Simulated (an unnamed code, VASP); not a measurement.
## One calculation of Sb, two programs

Contents of POSCAR:

```
Sb
1.0
    3.1600000000      0.0000000000      0.0000000000
    0.0000000000      3.1600000000      0.0000000000
    0.0000000000      0.0000000000      3.0810000000
Sb
1
Direct
    0.0000000000      0.0000000000      0.0000000000
```

INCAR.step1

```
SYSTEM = Sb
PREC     = Accurate       ! precision mode
ENCUT    = 520            ! plane-wave cutoff, eV
ISMEAR   = 0              ! smearing method
SIGMA    = 0.15           ! smearing width, eV
LREAL    = .FALSE.        ! projectors in reciprocal space
LASPH    = .TRUE.         ! aspherical terms in the spheres
NELM     = 60             ! most SCF steps
NBANDS   = 8              ! bands
GGA      = PE             ! functional
ALGO     = Normal         ! electronic algorithm
EDIFF    = 1E-4           ! SCF threshold, eV
LWAVE    = .TRUE.         ! write WAVECAR
LCHARG   = .FALSE.        ! write CHGCAR
```

File INCAR.step2:

```
SYSTEM = Sb
PREC     = Accurate       ! precision mode
ENCUT    = 520            ! plane-wave cutoff, eV
EDIFF    = 1E-6           ! SCF threshold, eV
ISMEAR   = 0              ! smearing method
SIGMA    = 0.15           ! smearing width, eV
LREAL    = .FALSE.        ! projectors in reciprocal space
LASPH    = .TRUE.         ! aspherical terms in the spheres
NELM     = 60             ! most SCF steps
ALGO     = Normal         ! electronic algorithm
ISIF     = 2              ! what is computed and relaxed
LWAVE    = .FALSE.        ! write WAVECAR
LCHARG   = .FALSE.        ! write CHGCAR
METAGGA  = R2SCAN         ! meta-GGA
LMIXTAU  = .TRUE.       
NBANDS   = 8              ! bands
ISTART   = 1
```

Contents of KPOINTS:

```
Automatic mesh
0
G
  16 16 16
  0 0 0
```

Input for the unnamed code:

```yaml
crystal:
  lattice:
    - [3.16, 0.0, 0.0]
    - [0.0, 3.16, 0.0]
    - [0.0, 0.0, 3.081]
  atoms:
    - { symbol: Sb, position: [0.0, 0.0, 0.0] }
basis:
  ecutwfc: 500
kpoints:
  mp_grid: { grid: [16, 16, 16] }
hamiltonian:
  xc: r2scan
scf:
  occupations: { method: gaussian, width: 0.15 }
output:
  forces: true
  stress: true
  eigenvalues: true
  write_density: true
  write_potential: true
  elf: true
  volumetric_format: npy
```

Change from the starting cell: strain +0.000 along x and y, -0.025 along z, atoms carried along.

Alike in both runs: task single point; functional r2SCAN; k mesh 16 × 16 × 16; occupations gaussian, width 0.15 eV; no spin polarisation.

|  | VASP | unnamed code |
| --- | --- | --- |
| version | VASP 6.6.1 | unnamed code |
| potentials or method | VASP PAW PBE potentials, release 64 (Sb) | scalar-relativistic, plane waves, PAW |
| plane-wave cutoff (eV) | 520 | 500 |
| valence electrons in the cell | 5 | 15 |

The unnamed code gave:

* gap on the k mesh at the Fermi level (eV): none
* pressure (GPa): -2.5
* traceless stress, the component that is largest in VASP (GPa): 1.52

Task: Estimate VASP's values.

Result: gap on the k mesh at the Fermi level (eV): none; pressure (GPa): -2.5; traceless stress, the component that is largest in VASP (GPa): 1.53.

VASP's potentials were made for PBE, not for r2SCAN. A gap of «none» marks a metal or a gap that the smearing closes. VASP's potentials hold 5 valence electrons a cell and the unnamed code's 15, so a difference there can come from the potentials and not from the codes.

Neither program's run includes spin-orbit coupling.

Cost of the runs:

|  | unnamed code | VASP |
| --- | --- | --- |
| wall time | 13 s | not given |
| run on | 1 thread | 1 core |
| processor | virtual AMD Turin (Zen 5) | Intel Xeon 6975P-C (Granite Rapids) |
| launch command | `dft run input.yaml --threads 1 --pin off --max-ram 2560MiB --backend cpu --events-out ev --progress --plain --runs-dir out` | `mpirun -np 1 vasp_std > vasp.out` |

Each run was timed once on a shared host, so it is rough. A run may also have computed things that aren't shown. The unnamed code was a development build. These times show the scale of the cost.
